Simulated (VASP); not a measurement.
# Tm2GeF2 (Immm) in VASP: relaxation of cell and atoms with PBE

Aim: the relaxation of cell and atoms of Tm2GeF2 with PBE.

Everything below comes from runs of VASP 6.6.1. Logs are shortened: lines on timing, memory, paths and dates and some standing lists are left out, and cuts for length are marked.

## (1) The cell of the first run

The structure is orthorhombic, space group Immm (No. 71). The conventional cell has a = 4.162 Å, b = 5.460 Å, c = 8.471 Å, α = 90.00°, β = 90.00°, γ = 90.00°. Within 3.8 Å of Tm (site symmetry mm2) lie 6 F at 2.90 to 2.99 Å and 4 Ge at 3.24 to 3.25 Å and 5 Tm at 3.48 to 3.51 Å. Within 3.4 Å of Ge (site symmetry mmm) lie 4 F at 2.55 Å and 8 Tm at 3.24 to 3.25 Å. F (site symmetry m2m) has 2 F at 2.51 to 2.95 Å and 2 Ge at 2.55 Å and 6 Tm at 2.90 to 2.99 Å within 3.3 Å.

The cell was generated, and may not be a known phase.

## (2) Relaxation of cell and atoms, PBE

INCAR reads:

```
  PREC = Accurate
  ENCUT = 600
  EDIFF = 1E-7
  ISMEAR = 0
  SIGMA = 0.15
  LREAL = False
  LASPH = True
  NELM = 200
  ALGO = Normal
  ISIF = 3
  LWAVE = False
  LCHARG = False
  GGA = PE
  IBRION = 2
  NSW = 36
  EDIFFG = -0.08
  GGA_COMPAT = False
  NELMIN = 4
  LMAXMIX = 6
```

KPOINTS reads:

```
regular mesh
0
Gamma
  4 4 4
```

POSCAR reads:

```
Tm2GeF2
1.0
   -2.0808335200      2.7297620800      4.2354851900
    2.0808335200     -2.7297620800      4.2354851900
    2.0808335200      2.7297620800     -4.2354851900
Tm Ge F
2 1 2
Direct
    0.2944129900      0.7944129900      0.5000000000
    0.7055870100      0.2055870100      0.5000000000
    0.0000000000      0.0000000000      0.0000000000
    0.7300950100      0.5000000000      0.2300950100
    0.2699049900      0.5000000000      0.7699049900
```

Potentials or basis: VASP PAW PBE potentials, release 64 (Tm_3, Ge_d, F), 4f in core.

Launch:

```console
cat potpaw_PBE.64/Tm_3/POTCAR potpaw_PBE.64/Ge_d/POTCAR potpaw_PBE.64/F/POTCAR > POTCAR
mpirun -np 1 vasp_std > vasp.out
```

OUTCAR:

```text
PREC = Accurate
   ENCUT = 600
   EDIFF = 1E-7
   ISMEAR = 0
   LREAL = False
   LASPH = True
   NELM = 200
   ISIF = 3
   GGA = PE
   IBRION = 2
   NSW = 36
   EDIFFG = -0.08
   NELMIN = 4

 ion  position               nearest neighbor table
   1  0.294  0.794  0.500-   3 3.24   3 3.24   3 3.25   3 3.25   2 3.48   2 3.51   2 3.51   2 3.51
                             2 3.51
   2  0.706  0.206  0.500-   3 3.24   3 3.24   3 3.25   3 3.25   1 3.48   1 3.51   1 3.51   1 3.51
                             1 3.51
   3  0.000  0.000  0.000-   1 3.24   2 3.24   2 3.24   1 3.24   2 3.25   1 3.25   1 3.25   2 3.25

   4  0.730  0.500  0.230-
   5  0.270  0.500  0.770-

  LATTYP: Found a body centered orthorhombic cell.
 ALAT       =     4.1616670400
 B/A-ratio  =     1.3118599128
 C/A-ratio  =     2.0354752792

  Lattice vectors:

 A1 = (  -2.0808335200,   2.7297620800,   4.2354851900)
 A2 = (   2.0808335200,  -2.7297620800,   4.2354851900)
 A3 = (   2.0808335200,   2.7297620800,  -4.2354851900)

Analysis of symmetry for initial positions (statically):
=====================================================================
 Subroutine PRICEL returns:
 Original cell was already a primitive cell.

 Routine SETGRP: Setting up the symmetry group for a
 body centered orthorhombic supercell.

 Subroutine GETGRP returns: Found  8 space group operations
 (whereof  8 operations were pure point group operations)
 out of a pool of  8 trial point group operations.

The static configuration has the point symmetry D_2h.

Analysis of symmetry for dynamics (positions and initial velocities):
=====================================================================
 Subroutine PRICEL returns:
 Original cell was already a primitive cell.

 Routine SETGRP: Setting up the symmetry group for a
 body centered orthorhombic supercell.

 Subroutine GETGRP returns: Found  8 space group operations
 (whereof  8 operations were pure point group operations)
 out of a pool of  8 trial point group operations.

The dynamic configuration has the point symmetry D_2h.

 Subroutine INISYM returns: Found  8 space group operations
 (whereof  8 operations are pure point group operations),
 and found     1 'primitive' translations

----------------------------------------------------------------------------------------

                                     Primitive cell

  volume of cell :      96.2333

  direct lattice vectors                    reciprocal lattice vectors
    -2.080833520  2.729762080  4.235485190     0.000000000  0.183166146  0.118050230
     2.080833520 -2.729762080  4.235485190     0.240288324  0.000000000  0.118050230
     2.080833520  2.729762080 -4.235485190     0.240288324  0.183166146  0.000000000

  length of vectors
     5.451679002  5.451679002  5.451679002     0.217912124  0.267720630  0.302139564

  position of ions in fractional coordinates (direct lattice)
     0.294412990  0.794412990  0.500000000
     0.705587010  0.205587010  0.500000000
     0.000000000  0.000000000  0.000000000
     0.730095010  0.500000000  0.230095010
     0.269904990  0.500000000  0.769904990

  ion indices of the primitive-cell ions
   primitive index   ion index
                 1           1
                 2           2
                 3           3
                 4           4
                 5           5

----------------------------------------------------------------------------------------

 KPOINTS: regular mesh

Automatic generation of k-mesh.
 Grid dimensions read from file:
 generate k-points for:    4    4    4

 Generating k-lattice:

  Cartesian coordinates                     Fractional coordinates (reciprocal lattice)
     0.000000000  0.045791537  0.029512557     0.250000000 -0.000000000  0.000000000
     0.060072081  0.000000000  0.029512557     0.000000000  0.250000000  0.000000000
     0.060072081  0.045791537  0.000000000     0.000000000 -0.000000000  0.250000000

  Length of vectors
     0.054478031  0.066930157  0.075534891

  Shift w.r.t. Gamma in fractional coordinates (k-lattice)
     0.000000000  0.000000000  0.000000000

 Subroutine IBZKPT returns following result:
 ===========================================

 Found     18 irreducible k-points:

 Following reciprocal coordinates:
            Coordinates               Weight
  0.000000  0.000000  0.000000      1.000000
  0.250000  0.000000 -0.000000      4.000000
  0.500000  0.000000 -0.000000      2.000000
  0.000000  0.250000  0.000000      4.000000
  0.250000  0.250000  0.000000      8.000000
  0.500000  0.250000 -0.000000      8.000000
[... 10 lines left out ...]
 -0.250000 -0.250000  0.250000      2.000000
  0.500000  0.500000  0.500000      1.000000
   k-points           NKPTS =     18   k-points in BZ     NKDIM =     18   number of bands    NBANDS=     27
   number of dos      NEDOS =    301   number of ions     NIONS =      5
   total plane-waves  NPLWV = 110592
   dimension x,y,z NGX =    48 NGY =   48 NGZ =   48
   dimension x,y,z NGXF=    96 NGYF=   96 NGZF=   96
   ions per type =               2   1   2
   NGX,Y,Z   is equivalent  to a cutoff of  14.64, 14.64, 14.64 a.u.
   NGXF,Y,Z  is equivalent  to a cutoff of  29.27, 29.27, 29.27 a.u.
 SYSTEM =  unknown system
   PREC   = accura    normal or accurate (medium, high low for compatibility)
   ISTART =      0    job   : 0-new  1-cont  2-samecut
   ICHARG =      2    charge: 1-file 2-atom 10-const
   ISPIN  =      1    spin polarized calculation?
   LNONCOLLINEAR =      F non collinear calculations
   LSORBIT =      F    spin-orbit coupling
   LASPH  =      T    aspherical Exc in radial PAW
   ENCUT  =  600.0 eV  44.10 Ry    6.64 a.u.  10.89 10.89 10.89*2*pi/ulx,y,z
   NELM   =    200;   NELMIN=  4; NELMDL= -5     # of ELM steps
   EDIFF  = 0.1E-06   stopping-criterion for ELM
   LREAL  =      F    real-space projection
   EDIFFG = -.8E-01   stopping-criterion for IOM
   NSW    =     36    number of steps for IOM
   IBRION =      2    ionic relax: 0-MD 1-quasi-New 2-CG
   NFREE  =      1    steps in history (QN), initial steepest desc. (CG)
   ISIF   =      3    stress and relaxation
   ISYM   =      2    0-nonsym 1-usesym 2-fastsym
   POTIM  = 0.5000    time-step for ionic-motion
   TEBEG  =    0.0;   TEEND  =   0.0 temperature during run
   PSTRESS=    0.0 pullay stress
   NELECT =      46.0000    total number of electrons
   NUPDOWN=      -1.0000    fix difference up-down
   EMIN   =  10.00;   EMAX   =-10.00  energy-range for DOS
   EFERMI =   0.00;   METHOD = LEGACY
   ISMEAR =     0;   SIGMA  =   0.15  broadening in eV -4-tet -1-fermi 0-gaus
   EFERMI_NEDOS =   21; number of points for ismear=-14 and -15
   IALGO  =     38    algorithm
   IMIX   =      4    mixing-type and parameters
     AMIX     =   0.40;   BMIX     =  1.00
     AMIX_MAG =   1.60;   BMIX_MAG =  1.00
  volume/ion in A,a.u.               =      19.25       129.88
  Fermi-wavevector in a.u.,A,eV,Ry     =   1.280027  2.418900 22.292714  1.638468
  Thomas-Fermi vector in A             =   2.412478
   LORBIT       =      0    0 simple, 1 ext, 2 COOP (PROOUT), +10 PAW based schemes
   GGA     = PE    functional components
   LHFCALC =     F    Hartree Fock is set to
   AEXX    =    0.0000 exact exchange contribution
   IVDW    =     0    specifies the selected vdW correction
   LEPSILON=     F    determine dielectric tensor
   LRPA    =     F    only Hartree local field effects (RPA)
 conjugate gradient relaxation of ions
 non-spin polarized calculation
 Gauss-broadening in eV      SIGMA  =   0.15
  energy-cutoff  :      600.00
  volume of cell :       96.23
 maximum number of plane-waves:      3234
 NGX is ok and might be reduce to    48
   NGX = 21   NGY = 21   NGZ = 21

--------------------------------------- Ionic step        1  -------------------------------------------

 number of electron      46.0000000 magnetization

 Free energy of the ion-electron system (eV)
  ---------------------------------------------------
  ext. energy  EPLUGINS =         0.00000000
  ---------------------------------------------------
  free energy    TOTEN  =       -23.54565830 eV

  energy without entropy =      -23.51827242  energy(sigma->0) =      -23.53196536

------------------------ aborting loop because EDIFF is reached ----------------------------------------

  FORCE on cell =-STRESS in cart. coord.  units (eV):
  Direction    XX          YY          ZZ          XY          YZ          ZX
  --------------------------------------------------------------------------------------
  -------------------------------------------------------------------------------------
  Total       -0.8398203     -1.2600625     -6.0618611     -0.0000000      0.0000000      0.0000000
  in kB      -13.9820761    -20.9786417   -100.9232605     -0.0000000      0.0000000      0.0000000
  external PRESSURE =     -45.2946594 kB  Pullay stress =       0.0000000 kB
[... 98 lines left out ...]
  FREE ENERGIE OF THE ION-ELECTRON SYSTEM (eV)
  ---------------------------------------------------
  free  energy   TOTEN  =       -23.9776426049 eV

  energy  without entropy=      -23.9449494546  energy(sigma->0) =      -23.96129603

 E-fermi :   4.1880     XC(G=0): -10.5641

 val. band max:        4.1483245586   @ k =   0.5000   0.5000   0.0000
 cond. band min:       4.2139545868   @ k =   0.5000   0.5000   0.5000
 fundamental gap:      0.0656300281
 Fermi energy:         4.1879585485

 k-point     1 :       0.0000    0.0000    0.0000
  band No.  band energies     occupation
      1     -22.8741      2.00000
      2     -22.3119      2.00000
      3     -21.8363      2.00000
      4     -21.8014      2.00000
      5     -21.7894      2.00000
      6     -21.5981      2.00000
[... 529 lines left out ...]
     26       6.6757      0.00000
     27       7.1475      0.00000

 E-fermi :   3.6491     XC(G=0): -10.0043

 val. band max:        3.5620069878   @ k =   0.5000  -0.2500   0.2500
 cond. band min:       3.7348083953   @ k =   0.5000   0.5000   0.5000
 fundamental gap:      0.1728014075
 Fermi energy:         3.6491362419

 k-point     1 :       0.0000    0.0000    0.0000
  band No.  band energies     occupation
      1     -23.8072      2.00000
      2     -23.3266      2.00000
      3     -22.7112      2.00000
      4     -22.6993      2.00000
      5     -22.6100      2.00000
      6     -22.5391      2.00000
[... 529 lines left out ...]
     26       5.4817      0.00000
     27       6.6085      0.00000

[... ionic steps 4 to 24 ...]

--------------------------------------- Ionic step       25  -------------------------------------------

 number of electron      46.0000002 magnetization

------------------------ aborting loop because EDIFF is reached ----------------------------------------
[... 73 lines left out ...]
--------------------------------------- Ionic step       27  -------------------------------------------

 number of electron      45.9999999 magnetization

 Free energy of the ion-electron system (eV)
  ---------------------------------------------------
  ext. energy  EPLUGINS =         0.00000000
  ---------------------------------------------------
  free energy    TOTEN  =       -27.07125345 eV

  energy without entropy =      -27.06419137  energy(sigma->0) =      -27.06772241

 E-fermi :   3.5814     XC(G=0):  -9.9767

 val. band max:        3.4866341001   @ k =  -0.2500  -0.2500   0.2500
 cond. band min:       3.6732075554   @ k =   0.5000   0.5000   0.5000
 fundamental gap:      0.1865734553
 Fermi energy:         3.5814132369

 k-point     1 :       0.0000    0.0000    0.0000
  band No.  band energies     occupation
      1     -23.8726      2.00000
      2     -23.2452      2.00000
      3     -22.7346      2.00000
      4     -22.6841      2.00000
      5     -22.6310      2.00000
      6     -22.5481      2.00000
[... 561 lines left out ...]
  FREE ENERGIE OF THE ION-ELECTRON SYSTEM (eV)
  ---------------------------------------------------
  free  energy   TOTEN  =       -27.0712534463 eV

  energy  without entropy=      -27.0641913667  energy(sigma->0) =      -27.06772241

 reached required accuracy - stopping structural energy minimisation
```

Wall time 22 min (1 thread of AMD EPYC 9R45 (Zen 5), shared host); peak memory 0.37 GiB.

Results:

- Free energy: -27.0713 eV
- Relaxed volume: 19.69 Å³/atom
- Relaxed cell: a = 5.147 Å, b = 5.147 Å, c = 5.147 Å, α = 112.98°, β = 122.70°, γ = 93.97°
- Space group after relaxing (to 0.1 Å): Immm (No. 71)
- Pressure after relaxing: 0.0 GPa
- Largest force after relaxing: 0.045 eV/Å
- Band gap on the k mesh: zero (bands 23 and 24 overlap by 0.32 eV)

Forces on the atoms (eV/Å):
```
Tm   0.000  0.000 -0.009
Tm   0.000  0.000  0.009
Ge   0.000  0.000  0.000
F    0.000 -0.045  0.000
F    0.000  0.045  0.000
```

Final structure:
```
CELL_PARAMETERS angstrom
-2.84122 2.46746 3.51108
2.84122 -2.46746 3.51108
2.84122 2.46746 -3.51108
ATOMIC_POSITIONS crystal
Tm 0.24031 0.74031 0.50000
Tm 0.75969 0.25969 0.50000
Ge 0.00000 0.00000 0.00000
F 0.73854 0.50000 0.23854
F 0.26146 0.50000 0.76146
```

Levels at points of the mesh, in eV from the Fermi level:
| k point | band 19 | band 20 | band 21 | band 22 | band 23 | band 24 | band 25 | band 26 | band 27 |
| --- | --- | --- | --- | --- | --- | --- | --- | --- | --- |
| (0.00, 0.00, 0.00) | -6.10 | -5.06 | -1.22 | -0.90 | -0.29 | 0.67 | 1.01 | 1.42 | 3.61 |
| (0.50, 0.00, 0.00) | -6.41 | -6.21 | -2.33 | -1.19 | -0.31 | 1.59 | 1.63 | 2.02 | 2.28 |
| (0.00, 0.50, 0.00) | -5.69 | -5.04 | -2.40 | -1.04 | -0.74 | 0.76 | 0.95 | 1.51 | 2.26 |
| (0.50, 0.50, 0.00) | -6.31 | -5.53 | -2.22 | -1.11 | -0.96 | -0.23 | 1.30 | 2.01 | 3.27 |
| (0.50, 0.50, 0.50) | -5.87 | -5.07 | -2.48 | -0.95 | 0.09 | 0.65 | 0.70 | 1.95 | 2.76 |

Caveat: the k points lie up to 0.39 Å⁻¹ apart in the final cell; spin-orbit coupling is left out, which moves the levels of the heavy elements; the 4f electrons are frozen in the core, so they carry no moment and show no levels; the run has no spin polarisation; the relaxation stopped at a loose force limit of 0.08 eV/Å, so its end isn't a converged minimum. With open d or f shells a metallic result of PBE can be an artefact of self-interaction; +U or a hybrid may open a gap.

The gap in the log of VASP goes by the Fermi energy; the results here count the filled bands.